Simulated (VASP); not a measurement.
# CuSi24W12 (a cell with a defect) in VASP: single point with PBE

Aim: the single point of CuSi24W12 (a cell with a defect) with PBE.

Everything below comes from runs of VASP 6.6.1. Logs are shortened: lines on timing, memory, paths and dates and some standing lists are left out, and cuts for length are marked.

## Step 1: The cell of the first run

The cell holds a defect, 37 atoms: a = 9.097 Å, b = 9.097 Å, c = 13.646 Å, α = 138.42°, β = 138.42°, γ = 60.26°.

## Step 2: Single point, PBE

INCAR reads:

```
  PREC = Accurate
  ENCUT = 520
  EDIFF = 1E-6
  ISMEAR = 1
  SIGMA = 0.1
  LREAL = Auto
  LASPH = True
  NELM = 100
  ALGO = Normal
  ISIF = 2
  LWAVE = False
  LCHARG = False
  GGA = PE
  NBANDS = 162
```

KPOINTS reads:

```
regular mesh
0
Gamma
  3 3 2
```

POSCAR reads:

```
CuSi24W12
1.0
   -3.2292007300      3.2292007300      7.8679106500
    3.2292007300     -3.2292007300      7.8679106500
    4.8438010900      4.8438010900    -11.8018659700
Si W Cu
24 12 1
Direct
    0.2022353176      0.0683718522     -0.0368113795
    0.3252064003      0.3348713306      0.0012153678
    0.1690447911      0.1707754051      0.3363879874
    0.3464840488      0.3349965312      0.3468877992
    0.1624071047      0.1693777150      0.6670039582
    0.3294092328      0.3320781595      0.6645403971
    0.1614178840      0.6766362427      0.0016033895
    0.3489436302      0.8138888676      0.0056692047
    0.1659032785      0.6932202967      0.3470610103
    0.3333006210      0.8364489651      0.3340653280
    0.1666580420      0.6592991421      0.6613698499
    0.3327079774      0.8327058515      0.6664560414
    0.6656506047      0.1644302919      0.0015917251
    0.7675003276      0.3335517697     -0.0202886118
    0.6711931918      0.1694622264      0.3369502524
    0.8331084794      0.3373436962      0.3356015183
    0.6719770714      0.1725020821      0.6724276946
    0.8348364973      0.3372787007      0.6684859555
    0.6709720768      0.6687634808      0.0020847264
    0.8389081671      0.8389834179      0.0013503858
    0.6659552224      0.6680013944      0.3356418791
    0.8332467516      0.8357781829      0.3366704102
    0.6666966308      0.6678373155      0.6667421804
    0.8226777613      0.8317019758      0.6610248729
   -0.0006641880     -0.0038253417     -0.0033360164
   -0.0002196497      0.0030404449      0.3348039009
   -0.0004301121     -0.0008251015      0.6659401243
   -0.0095100290      0.5210862836     -0.0055772315
   -0.0029638437      0.5025081403      0.3338721946
   -0.0008134105      0.5001007894      0.6652090869
    0.5197949374     -0.0068045657      0.0029591430
    0.5049706217      0.0035132533      0.3383261347
    0.4933118993     -0.0033984740      0.6621581771
    0.4882484428      0.5018098481      0.0015150292
    0.5029437524      0.4997829083      0.3342472100
    0.4981924159      0.5018293840      0.6673912574
    0.0891779061      0.3393487897      0.0992249663
```

Potentials or basis: VASP PAW PBE potentials, release 64 (Si, W_sv, Cu).

Command:

```sh
$ cat potpaw_PBE.64/Si/POTCAR potpaw_PBE.64/W_sv/POTCAR potpaw_PBE.64/Cu/POTCAR > POTCAR
$ mpirun -np 1 vasp_std > vasp.out
```

OUTCAR:

```text
PREC = Accurate
   ENCUT = 520
   EDIFF = 1E-6
   ISMEAR = 1
   LREAL = Auto
   LASPH = True
   NELM = 100
   ISIF = 2
   GGA = PE

 ion  position               nearest neighbor table
   1  0.202  0.068  0.963-  37 2.02   8 2.29  31 2.31  24 2.52  27 2.53  25 2.64  11 2.68   2 2.71
                            35 2.95   4 2.98  15 3.06
   2  0.325  0.335  0.001-  34 2.59  35 2.59  27 2.61  28 2.62  21 2.66   5 2.66  13 2.69   7 2.70
                             1 2.71  31 2.72
   3  0.169  0.171  0.336-   4 2.57  36 2.61  20 2.62   6 2.62  10 2.63  26 2.63  29 2.64  32 2.64
                            16 2.65  25 2.67
   4  0.346  0.335  0.347-  37 2.28  36 2.54   3 2.57  32 2.57  23 2.58  15 2.63  35 2.68  29 2.69
                            25 2.71   9 2.83   1 2.98  18 3.13
   5  0.162  0.169  0.667-  18 2.60  34 2.60  27 2.61  22 2.62   6 2.62  30 2.62  26 2.64  33 2.64
                            12 2.66   2 2.66   9 3.10
   6  0.329  0.332  0.665-  26 2.60  11 2.60  30 2.61   3 2.62   5 2.62  36 2.63  33 2.64  17 2.66
                            19 2.68  34 2.70  14 2.95
   7  0.161  0.677  0.002-  28 2.49   8 2.52  20 2.55  25 2.55  34 2.58  10 2.63  18 2.63  30 2.65
                            32 2.65   2 2.70
   8  0.349  0.814  0.006-   1 2.29  34 2.44   7 2.52  19 2.57  32 2.58  30 2.63  15 2.68  25 2.71
                            11 2.75  31 2.79  22 3.10
   9  0.166  0.693  0.347-  37 2.17  33 2.49  26 2.52  22 2.57  12 2.58  10 2.60  29 2.68  35 2.74
                            28 2.81   4 2.83  14 3.00   5 3.10
  10  0.333  0.836  0.334-   9 2.60  28 2.61  32 2.62  21 2.62  33 2.62   3 2.63   7 2.63  26 2.64
                            35 2.66  17 2.67
  11  0.167  0.659  0.661-  36 2.58  16 2.59  29 2.59   6 2.60  12 2.61  30 2.62  27 2.66   1 2.68
                            31 2.72  24 2.72   8 2.75
  12  0.333  0.833  0.666-   9 2.58  33 2.60  11 2.61  31 2.62  36 2.62  13 2.63  27 2.63  29 2.63
                            23 2.64   5 2.66
  13  0.666  0.164  0.002-  14 2.41  31 2.51  20 2.57  16 2.61  12 2.63  29 2.64  25 2.67  34 2.67
                            33 2.68   2 2.69
  14  0.768  0.334  0.980-  37 2.03  34 2.34  13 2.41  33 2.44  19 2.55  29 2.66  17 2.67  25 2.80
                             6 2.95   9 3.00  28 3.06
  15  0.671  0.169  0.337-  30 2.60  26 2.61  16 2.61  18 2.62  35 2.63   4 2.63  32 2.63  22 2.63
                            31 2.67   8 2.68   1 3.06
  16  0.833  0.337  0.336-  11 2.59  35 2.60  31 2.60  30 2.61  29 2.61  15 2.61  21 2.61  13 2.61
                            26 2.64   3 2.65
  17  0.672  0.173  0.672-  18 2.62  24 2.63  27 2.63  32 2.63  36 2.63  28 2.64   6 2.66  10 2.67
                            14 2.67  33 2.67
  18  0.835  0.337  0.668-  28 2.53   5 2.60  30 2.61  15 2.62  32 2.62  23 2.62  17 2.62   7 2.63
[... 24 lines left out ...]
                            24 2.65   7 2.65  35 3.20  34 3.21  25 3.21  26 3.21
  31  0.520  0.993  0.003-   1 2.31  13 2.51  20 2.53  19 2.56  16 2.60  12 2.62  15 2.67  11 2.72
                             2 2.72   8 2.79  26 3.13  36 3.15  35 3.30  27 3.33
  32  0.505  0.004  0.338-   4 2.57   8 2.58  22 2.60  10 2.62  18 2.62  15 2.63  17 2.63  21 2.63
                             3 2.64   7 2.65  27 3.20  34 3.20  36 3.23  25 3.26
  33  0.493  0.997  0.662-  14 2.44   9 2.49  12 2.60  24 2.61  10 2.62  23 2.62   6 2.64   5 2.64
                            17 2.67  13 2.68  26 3.20  35 3.22  25 3.26  34 3.29
  34  0.488  0.502  0.002-  14 2.34   8 2.44   7 2.58   2 2.59   5 2.60  21 2.60  13 2.67  22 2.68
                             6 2.70  19 2.75  32 3.20  30 3.21  29 3.25  33 3.29
  35  0.503  0.500  0.334-  24 2.57  21 2.59   2 2.59  16 2.60  15 2.63  23 2.63  37 2.64  10 2.66
                             4 2.68   9 2.74   1 2.95  30 3.20  33 3.22  31 3.30  28 3.37
  36  0.498  0.502  0.667-   4 2.54  11 2.58   3 2.61  12 2.62  19 2.62   6 2.63  17 2.63  23 2.64
                            18 2.65  20 2.68  28 3.12  31 3.15  32 3.23  29 3.24
  37  0.089  0.339  0.099-   1 2.02  14 2.03   9 2.17   4 2.28  28 2.39  25 2.58  35 2.64  29 2.97

  Warning from LATTYP: Got some problem with cell dimensions!
  Tried to take original basis but could not verify dimensions!
  LATTYP: Found a base centered monoclinic cell.
 ALAT       =    15.7358213000
 B/A-ratio  =     0.5804310282
 C/A-ratio  =     0.5020023408
 COS(beta)  =    -0.4980056466

  Lattice vectors:

 A1 = (   3.2292007300,  -3.2292007300,  -7.8679106500)
 A2 = (  -3.2292007300,   3.2292007300,  -7.8679106500)
 A3 = (   4.8438010900,   4.8438010900,   3.9339553300)

Analysis of symmetry for initial positions (statically):
=====================================================================
 Subroutine PRICEL returns:
 Original cell was already a primitive cell.

 Routine SETGRP: Setting up the symmetry group for a
 base centered monoclinic supercell.

 Subroutine GETGRP returns: Found  1 space group operations
 (whereof  1 operations were pure point group operations)
 out of a pool of  4 trial point group operations.

The static configuration has the point symmetry C_1 .

Analysis of symmetry for dynamics (positions and initial velocities):
=====================================================================
 Subroutine PRICEL returns:
 Original cell was already a primitive cell.

 Routine SETGRP: Setting up the symmetry group for a
[... 140 lines left out ...]
|                                                                             |
|     Results are often still useful ...                                      |
|                                                                             |
 -----------------------------------------------------------------------------

 Subroutine IBZKPT returns following result:
 ===========================================

 Found     10 irreducible k-points:

 Following reciprocal coordinates:
            Coordinates               Weight
  0.000000  0.000000  0.000000      1.000000
  0.333333  0.000000  0.000000      2.000000
 -0.000000 -0.333333 -0.000000      2.000000
  0.333333  0.333333 -0.000000      2.000000
 -0.333333  0.333333  0.000000      2.000000
  0.000000  0.000000  0.500000      1.000000
  0.333333  0.000000  0.500000      2.000000
  0.000000 -0.333333  0.500000      2.000000
  0.333333  0.333333  0.500000      2.000000
 -0.333333  0.333333  0.500000      2.000000
   k-points           NKPTS =     10   k-points in BZ     NKDIM =     10   number of bands    NBANDS=    162
   number of dos      NEDOS =    301   number of ions     NIONS =     37
   total plane-waves  NPLWV = 529200
   dimension x,y,z NGX =    70 NGY =   70 NGZ =  108
   dimension x,y,z NGXF=   140 NGYF=  140 NGZF=  216
   ions per type =              24  12   1
   NGX,Y,Z   is equivalent  to a cutoff of  12.79, 12.79, 13.16 a.u.
   NGXF,Y,Z  is equivalent  to a cutoff of  25.58, 25.58, 26.32 a.u.
 SYSTEM =  unknown system
   PREC   = accura    normal or accurate (medium, high low for compatibility)
   ISTART =      0    job   : 0-new  1-cont  2-samecut
   ICHARG =      2    charge: 1-file 2-atom 10-const
   ISPIN  =      1    spin polarized calculation?
   LNONCOLLINEAR =      F non collinear calculations
   LSORBIT =      F    spin-orbit coupling
   LASPH  =      T    aspherical Exc in radial PAW
   ENCUT  =  520.0 eV  38.22 Ry    6.18 a.u.  16.91 16.91 25.37*2*pi/ulx,y,z
   NELM   =    100;   NELMIN=  2; NELMDL= -5     # of ELM steps
   EDIFF  = 0.1E-05   stopping-criterion for ELM
   LREAL  =      T    real-space projection
   EDIFFG = 0.1E-04   stopping-criterion for IOM
   NSW    =      0    number of steps for IOM
   IBRION =     -1    ionic relax: 0-MD 1-quasi-New 2-CG
   NFREE  =      0    steps in history (QN), initial steepest desc. (CG)
   ISIF   =      2    stress and relaxation
   ISYM   =      2    0-nonsym 1-usesym 2-fastsym
   POTIM  = 0.5000    time-step for ionic-motion
   TEBEG  =    0.0;   TEEND  =   0.0 temperature during run
   PSTRESS=    0.0 pullay stress
   NELECT =     275.0000    total number of electrons
   NUPDOWN=      -1.0000    fix difference up-down
   EMIN   =  10.00;   EMAX   =-10.00  energy-range for DOS
   EFERMI =   0.00;   METHOD = LEGACY
   ISMEAR =     1;   SIGMA  =   0.10  broadening in eV -4-tet -1-fermi 0-gaus
   EFERMI_NEDOS =   21; number of points for ismear=-14 and -15
   IALGO  =     38    algorithm
   IMIX   =      4    mixing-type and parameters
     AMIX     =   0.40;   BMIX     =  1.00
     AMIX_MAG =   1.60;   BMIX_MAG =  1.00
  volume/ion in A,a.u.               =      13.30        89.78
  Fermi-wavevector in a.u.,A,eV,Ry     =   1.348297  2.547911 24.734086  1.817904
  Thomas-Fermi vector in A             =   2.475977
   LORBIT       =      0    0 simple, 1 ext, 2 COOP (PROOUT), +10 PAW based schemes
   GGA     = PE    functional components
   LHFCALC =     F    Hartree Fock is set to
   AEXX    =    0.0000 exact exchange contribution
   IVDW    =     0    specifies the selected vdW correction
   LEPSILON=     F    determine dielectric tensor
   LRPA    =     F    only Hartree local field effects (RPA)
 non-spin polarized calculation
 Methfessel and Paxton  Order N= 1 SIGMA  =   0.10
  energy-cutoff  :      520.00
  volume of cell :      492.27
 maximum number of plane-waves:     13271
 NGX is ok and might be reduce to    70

 number of electron     275.0000006 magnetization

 Free energy of the ion-electron system (eV)
  ---------------------------------------------------
  ext. energy  EPLUGINS =         0.00000000
  ---------------------------------------------------
  free energy    TOTEN  =      -296.36013627 eV

  energy without entropy =     -296.36591934  energy(sigma->0) =     -296.36206396

 E-fermi :  12.2685     XC(G=0): -12.5730

 val. band max:       12.1596733966   @ k =   0.0000  -0.3333   0.5000
 cond. band min:      12.2850726098   @ k =  -0.3333   0.3333   0.0000
 fundamental gap:      0.1253992131
 Fermi energy:        12.2684624279

 k-point     1 :       0.0000    0.0000    0.0000
  band No.  band energies     occupation
      1     -61.9292      2.00000
      2     -61.9093      2.00000
      3     -61.8713      2.00000
      4     -61.8347      2.00000
      5     -61.8289      2.00000
      6     -61.8254      2.00000
[... 1509 lines left out ...]
    148      13.6408     -0.00000
    149      13.7236     -0.00000
 [bands above 149 left out]

------------------------ aborting loop because EDIFF is reached ----------------------------------------

  FORCE on cell =-STRESS in cart. coord.  units (eV):
  Direction    XX          YY          ZZ          XY          YZ          ZX
  --------------------------------------------------------------------------------------
  -------------------------------------------------------------------------------------
  Total       27.1086143     26.5462051     26.6445048     -6.9457592      1.8451385      0.3854506
  in kB       88.2301764     86.3997080     86.7196431    -22.6063034      6.0053567      1.2545227
  external PRESSURE =      87.1165092 kB  Pullay stress =       0.0000000 kB

 VOLUME and BASIS-vectors are now :
 -----------------------------------------------------------------------------
  energy-cutoff  :      520.00
  volume of cell :      492.27
      direct lattice vectors                 reciprocal lattice vectors
    -3.229200730  3.229200730  7.867910650     0.000000000  0.154837076  0.063549273
     3.229200730 -3.229200730  7.867910650     0.154837076  0.000000000  0.063549273
     4.843801090  4.843801090-11.801865970     0.103224718  0.103224718  0.000000000

 POSITION                                       TOTAL-FORCE (eV/Angst)
 -----------------------------------------------------------------------------------
      4.23322      5.09777     -9.23831        -0.358439     -1.224044      0.173524
      0.03710     -0.02532      5.17909        -0.035112      0.002471     -0.022786
      1.63499      1.62381     -1.29633        -0.063616     -0.063011     -0.002475
      1.64316      1.71735      1.26791        -0.099808      0.407755     -0.071123
      3.25334      3.20832     -5.26144         0.028656     -0.021557      0.020466
      3.22752      3.21028     -2.63829         0.005128     -0.066498      0.015881
[... 29 lines left out ...]
      3.24446      3.22097     -0.00838        -0.022980     -0.066872      0.002567
      1.28848     -0.32723      2.20057         1.854416      2.220173     -0.753200
 -----------------------------------------------------------------------------------
    total drift:                               -0.007914     -0.001829      0.002275

  FREE ENERGIE OF THE ION-ELECTRON SYSTEM (eV)
  ---------------------------------------------------
  free  energy   TOTEN  =      -296.3601362704 eV

  energy  without entropy=     -296.3659193425  energy(sigma->0) =     -296.36206396
```

Wall time 2.5 h (1 thread of Oxide Virtual Turin-like, shared host); peak memory 1.2 GiB.

Results:

* Free energy: -296.3601 eV
* Pressure: 8.7 GPa
* Largest force: 2.989 eV/Å
* Band gap on the k mesh: zero (an odd number of electrons rules out a gap without spin polarisation)

Forces in eV/Å, atoms in the order of the input:
```
Si  -0.358 -1.224  0.174
Si  -0.035  0.002 -0.023
Si  -0.064 -0.063 -0.002
Si  -0.100  0.408 -0.071
Si   0.029 -0.022  0.020
Si   0.005 -0.066  0.016
Si  -0.083 -0.002 -0.115
Si   0.182 -0.121  0.169
Si   0.626  0.022  0.152
Si  -0.073 -0.039 -0.027
Si  -0.150 -0.064  0.029
Si  -0.018  0.028 -0.019
Si  -0.016  0.007  0.102
Si  -0.421 -0.462  0.500
Si  -0.029 -0.099  0.030
Si   0.005 -0.068  0.034
Si  -0.043  0.078  0.012
Si  -0.054 -0.016 -0.005
Si   0.004 -0.049 -0.007
Si  -0.122  0.055 -0.149
Si  -0.095  0.017  0.022
Si  -0.066 -0.107  0.018
Si  -0.003  0.031 -0.004
Si  -0.019 -0.083  0.013
W   -0.194 -0.059 -0.089
W   -0.026 -0.061  0.062
W   -0.158 -0.134  0.086
W   -0.397  0.036 -0.415
W   -0.171 -0.114  0.112
W   -0.042  0.008  0.004
W    0.093 -0.058 -0.119
W   -0.054 -0.069 -0.026
W    0.016 -0.010  0.032
W   -0.028  0.000  0.079
W    0.027  0.141  0.157
W   -0.023 -0.067  0.003
Cu   1.854  2.220 -0.753
```

Levels at points of the mesh, in eV from the Fermi level:
| k point | band 134 | band 135 | band 136 | band 137 | band 138 | band 139 | band 140 | band 141 | band 142 | band 143 |
| --- | --- | --- | --- | --- | --- | --- | --- | --- | --- | --- |
| (0.00, 0.00, 0.00) | -0.85 | -0.74 | -0.69 | -0.48 | -0.45 | 0.29 | 0.92 | 1.14 | 1.18 | 1.33 |
| (0.00, 0.00, 0.50) | -1.07 | -0.84 | -0.76 | -0.67 | -0.63 | 0.45 | 0.71 | 0.77 | 1.07 | 1.17 |

Caveat: spin-orbit coupling is left out, which moves the levels of the heavy elements; an odd number of electrons without spin polarisation forces a metal; a magnetic or distorted state may lie lower.

The gap in the log of VASP goes by the Fermi energy; the results here count the filled bands.